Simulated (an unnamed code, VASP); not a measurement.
# One calculation of Sn, two programs

The input INCAR:

```
SYSTEM = Sn
PREC     = Accurate       ! precision mode
ENCUT    = 520            ! plane-wave cutoff, eV
EDIFF    = 1E-6           ! SCF threshold, eV
ISMEAR   = 0              ! smearing method
SIGMA    = 0.15           ! smearing width, eV
LREAL    = .FALSE.        ! projectors in reciprocal space
LASPH    = .TRUE.         ! aspherical terms in the spheres
NELM     = 60             ! most SCF steps
ALGO     = Fast           ! electronic algorithm
ISIF     = 2              ! what is computed and relaxed
LWAVE    = .FALSE.        ! write WAVECAR
LCHARG   = .TRUE.         ! write CHGCAR
GGA      = PS             ! functional
LELF     = .TRUE.         ! ELF
LVHAR    = .TRUE.       
NBANDS   = 21             ! bands
```

Contents of KPOINTS:

```
regular mesh
0
G
  12 12 12
  0 0 0
```

The input POSCAR:

```
Sn
1.0
    0.0000000000      3.1482320000      3.2456000000
    3.3429680000      0.0000000000      3.2456000000
    3.3429680000      3.1482320000      0.0000000000
Sn
2
Direct
    0.5000000000      0.5000000000      0.5000000000
    0.7500000000      0.7500000000      0.7500000000
```

Input for the unnamed code:

```yaml
crystal:
  lattice:
    - [0.0, 3.148232, 3.2456]
    - [3.342968, 0.0, 3.2456]
    - [3.342968, 3.148232, 0.0]
  atoms:
    - { symbol: Sn, position: [0.5, 0.5, 0.5] }
    - { symbol: Sn, position: [0.75, 0.75, 0.75] }
basis:
  ecutwfc: 420
kpoints:
  mp_grid: { grid: [12, 12, 12] }
hamiltonian:
  xc: pbesol
scf:
  occupations: { method: gaussian, width: 0.15 }
output:
  forces: true
  stress: true
  eigenvalues: true
  write_density: true
  write_potential: true
  elf: true
  volumetric_format: npy
```

Change from the starting cell: strain +0.0300 x Voigt [1, -1, 0, 0, 0, 0], atoms carried along.

Alike in both runs: task single point; functional PBEsol; k mesh 12 × 12 × 12; occupations gaussian, width 0.15 eV; no spin polarisation.

|  | VASP | unnamed code |
| --- | --- | --- |
| version | VASP 6.6.1 | unnamed code |
| potentials or method | VASP PAW PBE potentials, release 64 (Sn_d) | scalar-relativistic, plane waves, PAW |
| plane-wave cutoff (eV) | 520 | 420 |
| valence electrons in the cell | 28 | 28 |

|  | VASP | unnamed code | unnamed code less VASP |
| --- | --- | --- | --- |
| gap on the k mesh at the Fermi level (eV) | none | none | - |
| pressure (GPa) | 1.0 | 1.0 | +0.06 |
| traceless stress, the component that is largest in VASP (GPa) | -0.94 | -0.94 | 0.000 |

VASP's potentials were made for PBE, not for PBEsol. A gap of «none» marks a metal or a gap that the smearing closes. With one functional, cell and mesh, what is left measures potentials, basis and numerics.

Run times:

- unnamed code: 12 s of wall time on 1 thread of an Intel Xeon 6975P-C (Granite Rapids), started by `dft run input.yaml --threads 1 --pin off --max-ram 2560MiB --backend cpu --events-out ev --progress --plain --runs-dir out`.

Each time is that of a single run on a host shared with other jobs, which can slow it. A time includes anything else that the run computed. The unnamed code was a development build.
